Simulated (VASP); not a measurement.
# Ca2B3 (R-3m) in VASP: a series of runs, part 2 of 2

VASP 6.6.1. The steps go on from the part before.

## Step 3: Single point, PBE

This run uses another cell than the first one, of 15.39 Å³/atom.

The input, INCAR:

```
PREC = Accurate
ENCUT = 520
EDIFF = 1E-6
ISMEAR = 0
SIGMA = 0.1
LREAL = False
LASPH = True
NELM = 80
ALGO = Normal
ISIF = 2
LWAVE = False
LCHARG = False
GGA = PE
NBANDS = 22
```

The input, KPOINTS:

```
Automatic mesh
0
Gamma
  6 6 6
```

The input, POSCAR:

```
Ca2B3
1.0
    1.6857955226      0.9732944987      7.8145173763
   -1.6857955226      0.9732944987      7.8145173763
    0.0000000000     -1.9465889975      7.8145173763
Ca B
2 3
Direct
    0.4000000000      0.4000000000      0.4000000000
    0.6000000000      0.6000000000      0.6000000000
    0.0000000000      0.0000000000      0.0000000000
    0.2095000000      0.2095000000      0.2095000000
    0.7905000000      0.7905000000      0.7905000000
```

Potentials or basis: VASP PAW PBE potentials, release 64 (Ca_sv, B).

Started as:

```sh
> cat potpaw_PBE.64/Ca_sv/POTCAR potpaw_PBE.64/B/POTCAR > POTCAR
> mpirun -np 1 vasp_std > vasp.out
```

OUTCAR:

```text
PREC = Accurate
   ENCUT = 520
   EDIFF = 1E-6
   ISMEAR = 0
   LREAL = False
   LASPH = True
   NELM = 80
   ISIF = 2
   GGA = PE

 ion  position               nearest neighbor table
   1  0.400  0.400  0.400-   5 2.36   5 2.36   5 2.36   3 2.50   3 2.50   3 2.50
   2  0.600  0.600  0.600-   4 2.36   4 2.36   4 2.36   3 2.50   3 2.50   3 2.50
   3  0.000  0.000  0.000-   2 2.50   1 2.50   2 2.50   2 2.50   1 2.50   1 2.50
   4  0.209  0.209  0.209-   2 2.36   2 2.36   2 2.36
   5  0.791  0.791  0.791-   1 2.36   1 2.36   1 2.36

  LATTYP: Found a trigonal (rhomboedric) cell.
 ALAT       =     8.0533155004
 COS(alpha) =     0.9123624232

  Lattice vectors:

 A1 = (   1.6857955226,   0.9732944987,   7.8145173763)
 A2 = (  -1.6857955226,   0.9732944987,   7.8145173763)
 A3 = (   0.0000000000,  -1.9465889975,   7.8145173763)

Analysis of symmetry for initial positions (statically):
=====================================================================
 Subroutine PRICEL returns:
 Original cell was already a primitive cell.

 Routine SETGRP: Setting up the symmetry group for a
 trigonal (rhombohedral) supercell.

 Subroutine GETGRP returns: Found 12 space group operations
 (whereof 12 operations were pure point group operations)
 out of a pool of 12 trial point group operations.

The static configuration has the point symmetry D_3d.

Analysis of symmetry for dynamics (positions and initial velocities):
=====================================================================
 Subroutine PRICEL returns:
 Original cell was already a primitive cell.

 Routine SETGRP: Setting up the symmetry group for a
 trigonal (rhombohedral) supercell.

 Subroutine GETGRP returns: Found 12 space group operations
 (whereof 12 operations were pure point group operations)
 out of a pool of 12 trial point group operations.

The dynamic configuration has the point symmetry D_3d.

 Subroutine INISYM returns: Found 12 space group operations
 (whereof 12 operations are pure point group operations),
[... 118 lines left out ...]
   EFERMI_NEDOS =   21; number of points for ismear=-14 and -15
   IALGO  =     38    algorithm
   IMIX   =      4    mixing-type and parameters
     AMIX     =   0.40;   BMIX     =  1.00
     AMIX_MAG =   1.60;   BMIX_MAG =  1.00
  volume/ion in A,a.u.               =      15.39       103.83
  Fermi-wavevector in a.u.,A,eV,Ry     =   1.182606  2.234801 19.028513  1.398556
  Thomas-Fermi vector in A             =   2.318857
   LORBIT       =      0    0 simple, 1 ext, 2 COOP (PROOUT), +10 PAW based schemes
   GGA     = PE    functional components
   LHFCALC =     F    Hartree Fock is set to
   AEXX    =    0.0000 exact exchange contribution
   IVDW    =     0    specifies the selected vdW correction
   LEPSILON=     F    determine dielectric tensor
   LRPA    =     F    only Hartree local field effects (RPA)
 non-spin polarized calculation
 Gauss-broadening in eV      SIGMA  =   0.10
  energy-cutoff  :      520.00
  volume of cell :       76.93
 maximum number of plane-waves:      2087
   NGX = 29   NGY = 29   NGZ = 29

 number of electron      29.0000002 magnetization

 Free energy of the ion-electron system (eV)
  ---------------------------------------------------
  ext. energy  EPLUGINS =         0.00000000
  ---------------------------------------------------
  free energy    TOTEN  =       -14.17984782 eV

  energy without entropy =      -14.14578665  energy(sigma->0) =      -14.16281723

 E-fermi :   3.3865     XC(G=0): -10.1277

 val. band max:        3.3837769579   @ k =  -0.3333   0.1667   0.0000
 cond. band min:       3.3873895533   @ k =   0.3333   0.1667  -0.0000
 fundamental gap:      0.0036125954
 Fermi energy:         3.3865152593

 k-point     1 :       0.0000    0.0000    0.0000
  band No.  band energies     occupation
      1     -35.5938      2.00000
      2     -35.5722      2.00000
      3     -17.0011      2.00000
      4     -16.7512      2.00000
      5     -16.4934      2.00000
      6     -16.4934      2.00000
[... 589 lines left out ...]
     21       8.1230      0.00000
     22       9.0052      0.00000

 [... further k-points ...]
[... 5 lines left out ...]
  --------------------------------------------------------------------------------------
  -------------------------------------------------------------------------------------
  Total       10.1926631     10.1926631      7.5350547      0.0000000     -0.0000000      0.0000000
  in kB      212.2734496    212.2734496    156.9258231      0.0000000     -0.0000000      0.0000000
  external PRESSURE =     193.8242407 kB  Pullay stress =       0.0000000 kB

 VOLUME and BASIS-vectors are now :
 -----------------------------------------------------------------------------
  energy-cutoff  :      520.00
  volume of cell :       76.93
      direct lattice vectors                 reciprocal lattice vectors
     1.685795523  0.973294499  7.814517376     0.296595876  0.171239709  0.042655652
    -1.685795523  0.973294499  7.814517376    -0.296595876  0.171239709  0.042655652
     0.000000000 -1.946588997  7.814517376     0.000000000 -0.342479418  0.042655652

 POSITION                                       TOTAL-FORCE (eV/Angst)
 -----------------------------------------------------------------------------------
      0.00000     -0.00000      9.37742         0.000000      0.000000     -0.157283
      0.00000     -0.00000     14.06613         0.000000     -0.000000      0.157283
      0.00000      0.00000      0.00000         0.000000      0.000000      0.000000
      0.00000     -0.00000      4.91142         0.000000      0.000000     -4.752190
      0.00000     -0.00000     18.53213         0.000000     -0.000000      4.752190
 -----------------------------------------------------------------------------------
    total drift:                                0.000000      0.000000      0.000000

  FREE ENERGIE OF THE ION-ELECTRON SYSTEM (eV)
  ---------------------------------------------------
  free  energy   TOTEN  =       -14.1798478172 eV

  energy  without entropy=      -14.1457866513  energy(sigma->0) =      -14.16281723
```

OSZICAR:

```text
N       E                     dE             d eps       ncg     rms          rms(c)
DAV:   1     0.227254534165E+03    0.22725E+03   -0.14254E+04  1408   0.125E+03
DAV:   2    -0.825025479699E+00   -0.22808E+03   -0.22230E+03  1548   0.346E+02
DAV:   3    -0.153582615818E+02   -0.14533E+02   -0.14090E+02  2624   0.688E+01
DAV:   4    -0.160390581400E+02   -0.68080E+00   -0.67700E+00  1946   0.138E+01
DAV:   5    -0.160663177886E+02   -0.27260E-01   -0.27257E-01  2198   0.207E+00    0.653E+00
DAV:   6    -0.158290367955E+02    0.23728E+00   -0.19494E+01  1760   0.149E+01    0.595E+00
DAV:   7    -0.142453662815E+02    0.15837E+01   -0.67871E+00  1688   0.896E+00    0.230E+00
DAV:   8    -0.141954549539E+02    0.49911E-01   -0.61082E-01  1638   0.406E+00    0.725E-01
DAV:   9    -0.141806881719E+02    0.14767E-01   -0.10697E-01  1704   0.118E+00    0.289E-01
DAV:  10    -0.141852981928E+02   -0.46100E-02   -0.49935E-02  1876   0.926E-01    0.382E-01
DAV:  11    -0.141797765889E+02    0.55216E-02   -0.20440E-02  1738   0.445E-01    0.744E-02
DAV:  12    -0.141798408071E+02   -0.64218E-04   -0.76785E-04  1812   0.177E-01    0.308E-02
DAV:  13    -0.141798596006E+02   -0.18794E-04   -0.65441E-05  1706   0.515E-02    0.181E-02
DAV:  14    -0.141798502427E+02    0.93580E-05   -0.10591E-04  1830   0.255E-02    0.904E-03
DAV:  15    -0.141798478107E+02    0.24319E-05   -0.14238E-05  1456   0.127E-02    0.129E-03
DAV:  16    -0.141798478172E+02   -0.65288E-08   -0.50225E-07  1000   0.430E-03
   1 F= -.14179848E+02 E0= -.14162817E+02  d E =-.340612E-01
```

stdout:

```text
POSCAR found type information on POSCAR CaB
 POSCAR found :  2 types and       5 ions
 scaLAPACK will be used
 LDA part: xc-table for (Slater+PW92), standard interpolation
 POSCAR, INCAR and KPOINTS ok, starting setup
 FFT: planning ... GRIDC
 FFT: planning ... GRID_SOFT
 FFT: planning ... GRID
 WAVECAR not read
 entering main loop
```

Wall time 3.9 min (1 thread of Intel Xeon 6975P-C (Granite Rapids), shared host); peak memory 0.46 GiB.

Results:

- Free energy: -14.1798 eV
- Pressure: 19.4 GPa
- Largest force: 4.752 eV/Å
- Band gap on the k mesh: zero (an odd number of electrons rules out a gap without spin polarisation)

Forces on the atoms (eV/Å):
```
Ca   0.000  0.000 -0.157
Ca   0.000  0.000  0.157
B    0.000  0.000  0.000
B    0.000  0.000 -4.752
B    0.000  0.000  4.752
```

Levels at points of the mesh, in eV from the Fermi level:
| k point | band 10 | band 11 | band 12 | band 13 | band 14 | band 15 | band 16 | band 17 | band 18 | band 19 |
| --- | --- | --- | --- | --- | --- | --- | --- | --- | --- | --- |
| (0.00, 0.00, 0.00) | -6.18 | -5.58 | -0.98 | -0.38 | 0.82 | 0.82 | 1.33 | 1.33 | 3.56 | 3.56 |
| (0.50, 0.00, 0.00) | -4.83 | -4.74 | -2.44 | -1.57 | -1.50 | -0.19 | 0.63 | 0.71 | 1.61 | 2.73 |
| (0.50, 0.50, 0.00) | -5.44 | -4.16 | -2.75 | -2.13 | -0.98 | 0.20 | 0.82 | 1.00 | 1.68 | 1.77 |
| (0.50, 0.50, 0.50) | -7.35 | -4.11 | -2.77 | 0.62 | 0.62 | 1.82 | 1.82 | 1.95 | 2.17 | 3.05 |

Caveat: the k points lie up to 0.36 Å⁻¹ apart, too coarse for converged energies and pressures of a metal; an odd number of electrons without spin polarisation forces a metal; a magnetic or distorted state may lie lower.

## Step 4: Single point, PBE

The input, INCAR:

```
SYSTEM = Ca2B3
PREC = Accurate
ENCUT = 520
EDIFF = 1E-6
ISMEAR = 0
SIGMA = 0.1
LREAL = .FALSE.
LASPH = .TRUE.
NELM = 60
ALGO = Normal
ISIF = 2
LWAVE = .FALSE.
LCHARG = .FALSE.
GGA = PE
NBANDS = 22
```

The input, KPOINTS:

```
Automatic mesh
0
G
  12 12 12
  0 0 0
```

The input, POSCAR:

```
Ca2B3
1.0
    1.6335611483      0.9431369687      8.0620293887
   -1.6335611483      0.9431369687      8.0620293887
    0.0000000000     -1.8862739374      8.0620293887
Ca B
2 3
Direct
    0.4145320237      0.4145320237      0.4145320237
    0.5854679763      0.5854679763      0.5854679763
    0.0000000000      0.0000000000      0.0000000000
    0.1664708547      0.1664708547      0.1664708547
    0.8335291453      0.8335291453      0.8335291453
```

Started as:

```sh
> cat potpaw_PBE.64/Ca_sv/POTCAR potpaw_PBE.64/B/POTCAR > POTCAR
> mpirun -np 1 vasp_std > vasp.out
```

Run time: 18 min. Hardware: 1 thread of Intel Xeon 6975P-C (Granite Rapids), shared host; peak memory 0.69 GiB.

Results (log left out):

```yaml
Free_energy: -22.1922 eV
Pressure: 0.2 GPa
Largest_force: 0.010 eV/Å
Band_gap_on_the_k_mesh: zero (an odd number of electrons rules out a gap without spin polarisation)
```

Forces in eV/Å, atoms in the order of the input:
```
Ca   0.000  0.000 -0.010
Ca   0.000  0.000  0.010
B    0.000  0.000  0.000
B    0.000  0.000  0.001
B    0.000  0.000 -0.001
```

Stress tensor (GPa, compression positive):
```
0.17 0.00 0.00
0.00 0.17 0.00
0.00 0.00 0.29
```

Levels at points of the mesh, in eV from the Fermi level:
| k point | band 11 | band 12 | band 13 | band 14 | band 15 | band 16 | band 17 | band 18 | band 19 | band 20 |
| --- | --- | --- | --- | --- | --- | --- | --- | --- | --- | --- |
| (0.00, 0.00, 0.00) | -3.91 | -0.22 | 0.65 | 0.65 | 0.99 | 3.04 | 3.04 | 3.97 | 4.82 | 4.82 |
| (0.50, 0.00, 0.00) | -4.45 | -1.82 | -1.36 | -0.91 | -0.09 | 0.17 | 2.20 | 2.34 | 4.34 | 5.64 |
| (0.50, 0.50, 0.00) | -4.41 | -1.95 | -1.37 | -0.91 | -0.55 | 1.38 | 1.65 | 2.32 | 4.85 | 4.87 |
| (0.50, 0.50, 0.50) | -3.08 | -1.68 | 0.63 | 0.63 | 2.61 | 3.17 | 3.28 | 3.28 | 4.32 | 4.32 |

Caveat: an odd number of electrons without spin polarisation forces a metal; a magnetic or distorted state may lie lower.

## Step 5: Relaxation of cell and atoms, PBE

The input, INCAR:

```
PREC = Accurate
ENCUT = 600
EDIFF = 1E-6
ISMEAR = 0
SIGMA = 0.1
LREAL = False
LASPH = True
NELM = 60
ALGO = Normal
ISIF = 3
LWAVE = False
LCHARG = False
GGA = PE
IBRION = 2
NSW = 100
EDIFFG = -0.01
```

The input, KPOINTS:

```
regular mesh
0
Gamma
  12 12 12
```

The input, POSCAR:

```
Ca2B3
1.0
    1.6349004426      0.9439102106      8.0592430962
   -1.6349004426      0.9439102106      8.0592430962
    0.0000000000     -1.8878204213      8.0592430962
Ca B
2 3
Direct
    0.4144915108      0.4144915108      0.4144915108
    0.5855084892      0.5855084892      0.5855084892
    0.0000000000      0.0000000000      0.0000000000
    0.1665027726      0.1665027726      0.1665027726
    0.8334972274      0.8334972274      0.8334972274
```

Potentials or basis: VASP PAW PBE potentials, release 64 (Ca_sv, B).

Started as:

```sh
> cat potpaw_PBE.64/Ca_sv/POTCAR potpaw_PBE.64/B/POTCAR > POTCAR
> mpirun -np 1 vasp_std > vasp.out
```

OUTCAR:

```text
PREC = Accurate
   ENCUT = 600
   EDIFF = 1E-6
   ISMEAR = 0
   LREAL = False
   LASPH = True
   NELM = 60
   ISIF = 3
   GGA = PE
   IBRION = 2
   NSW = 100
   EDIFFG = -0.01

 ion  position               nearest neighbor table
   1  0.414  0.414  0.414-
   2  0.586  0.586  0.586-
   3  0.000  0.000  0.000-
   4  0.167  0.167  0.167-   5 1.89   5 1.89   5 1.89
   5  0.833  0.833  0.833-   4 1.89   4 1.89   4 1.89

  LATTYP: Found a trigonal (rhomboedric) cell.
 ALAT       =     8.2773948333
[... 757 lines left out ...]
  -------------------------------------------------------------------------------------
  Total       -0.0273104     -0.0273104      0.0126154      0.0000000     -0.0000000      0.0000000
  in kB       -0.5855120     -0.5855120      0.2704648      0.0000000     -0.0000000      0.0000000
  external PRESSURE =      -0.3001864 kB  Pullay stress =       0.0000000 kB

 VOLUME and BASIS-vectors are now :
 -----------------------------------------------------------------------------
  energy-cutoff  :      600.00
  volume of cell :       74.73
      direct lattice vectors                 reciprocal lattice vectors
     1.634967554  0.943948957  8.070370013     0.305816466  0.176563219  0.041303352
    -1.634967554  0.943948957  8.070370013    -0.305816466  0.176563219  0.041303352
     0.000000000 -1.887897915  8.070370013     0.000000000 -0.353126438  0.041303352

 POSITION                                       TOTAL-FORCE (eV/Angst)
 -----------------------------------------------------------------------------------
      0.00000     -0.00000     10.03517         0.000000     -0.000000      0.000847
      0.00000     -0.00000     14.17594         0.000000      0.000000     -0.000847
      0.00000     -1.88790      8.07037         0.000000     -0.000000      0.000000
      0.00000     -0.00000      4.03066         0.000000      0.000000     -0.002082
      0.00000     -0.00000     20.18045         0.000000     -0.000000      0.002082
 -----------------------------------------------------------------------------------
    total drift:                               -0.000000     -0.000000      0.000000

  FREE ENERGIE OF THE ION-ELECTRON SYSTEM (eV)
  ---------------------------------------------------
  free  energy   TOTEN  =       -22.1948861428 eV

  energy  without entropy=      -22.1815254914  energy(sigma->0) =      -22.18820582

 reached required accuracy - stopping structural energy minimisation
```

OSZICAR:

```text
N       E                     dE             d eps       ncg     rms          rms(c)
DAV:   1     0.246046639010E+03    0.24605E+03   -0.15619E+04  6804   0.170E+03
DAV:   2    -0.500571805500E+01   -0.25105E+03   -0.24737E+03  7274   0.428E+02
DAV:   3    -0.227298872096E+02   -0.17724E+02   -0.17102E+02 12236   0.902E+01
[... 15 lines left out ...]
DAV:   2    -0.221950050213E+02    0.24717E-03   -0.11447E-03  9078   0.311E-01    0.710E-02
DAV:   3    -0.221949442146E+02    0.60807E-04   -0.32617E-04 10692   0.131E-01    0.426E-02
DAV:   4    -0.221948889218E+02    0.55293E-04   -0.24290E-04 11972   0.107E-01    0.179E-02
DAV:   5    -0.221948865766E+02    0.23452E-05   -0.22407E-05  8632   0.418E-02    0.947E-03
DAV:   6    -0.221948861428E+02    0.43386E-06   -0.38972E-06  8224   0.132E-02
   2 F= -.22194886E+02 E0= -.22188206E+02  d E =-.117191E-03
```

Wall time 40 min (1 thread of Intel Xeon 6975P-C (Granite Rapids), shared host); peak memory 0.89 GiB.

What came out:

| Property | Result |
| --- | --- |
| Free energy | -22.1949 eV |
| Relaxed volume | 14.95 Å³/atom |
| Relaxed cell | a = 8.288 Å, b = 8.288 Å, c = 8.288 Å, α = 22.75°, β = 22.75°, γ = 22.75° |
| Space group after relaxing (to 0.1 Å) | R-3m (No. 166) |
| Energy gained by relaxing | 0.0 meV/atom |
| Ionic steps | 2 |
| Pressure after relaxing | 0.0 GPa |
| Band gap on the k mesh | zero (an odd number of electrons rules out a gap without spin polarisation) |

Forces on the atoms (eV/Å):
```
Ca   0.000  0.000  0.001
Ca   0.000  0.000 -0.001
B    0.000  0.000  0.000
B    0.000  0.000 -0.002
B    0.000  0.000  0.002
```

Step by step:
| step | energy change (eV) | largest force (eV/Å) | pressure (GPa) | volume (Å³) |
| --- | --- | --- | --- | --- |
| 1 | 0.0000 | 0.0115 | 0.11 | 74.62 |
| 2 | -0.0001 | 0.0021 | -0.03 | 74.73 |

Final structure:
```
Ca B
1.0
     1.63497    0.94395    8.07037
    -1.63497    0.94395    8.07037
     0.00000   -1.88790    8.07037
Ca B
2 3
Direct
  0.41449 0.41449 0.41449
  0.58551 0.58551 0.58551
  0.00000 0.00000 0.00000
  0.16648 0.16648 0.16648
  0.83352 0.83352 0.83352
```

Levels at points of the mesh, in eV from the Fermi level:
| k point | band 11 | band 12 | band 13 | band 14 | band 15 | band 16 | band 17 | band 18 |
| --- | --- | --- | --- | --- | --- | --- | --- | --- |
| (0.00, 0.00, 0.00) | -3.91 | -0.23 | 0.65 | 0.65 | 0.99 | 3.03 | 3.03 | 3.97 |
| (0.50, 0.00, 0.00) | -4.45 | -1.81 | -1.35 | -0.91 | -0.09 | 0.17 | 2.20 | 2.34 |
| (0.50, 0.50, 0.00) | -4.41 | -1.95 | -1.37 | -0.91 | -0.55 | 1.38 | 1.65 | 2.32 |
| (0.50, 0.50, 0.50) | -3.08 | -1.68 | 0.63 | 0.63 | 2.60 | 3.17 | 3.27 | 3.27 |

Caveat: an odd number of electrons without spin polarisation forces a metal; a magnetic or distorted state may lie lower.

## Step 6: Overview

```csv
task,cell,k mesh,cutoff (eV),gap on the mesh (eV),pressure (GPa),largest force (eV/Å)
single point,"a = 8.277 Å, angles 22.8°, 5 atoms, atomic positions A",6 × 6 × 6,520,none,0.2,0.02
single point,"a = 8.053 Å, angles 24.2°, 5 atoms, atomic positions B",6 × 6 × 6,520,none,19.4,4.75
single point,"a = 8.280 Å, angles 22.8°, 5 atoms, atomic positions C",12 × 12 × 12,520,none,0.2,0.01
relaxation of cell and atoms,"relaxed from a = 8.277 Å, angles 22.8°, 5 atoms, atomic positions A",12 × 12 × 12,600,none,0.0,-
```

Alike in all rows: level PBE; potentials or basis VASP PAW PBE potentials, release 64 (Ca_sv, B); no spin polarisation; smearing gaussian 0.1 eV.

Caveats: some runs use coarse meshes; an odd number of electrons without spin polarisation forces a metal; a magnetic or distorted state may lie lower.

Absolute energies hang on the potentials; compare differences alone.

The gap in the log of VASP goes by the Fermi energy; the results here count the filled bands.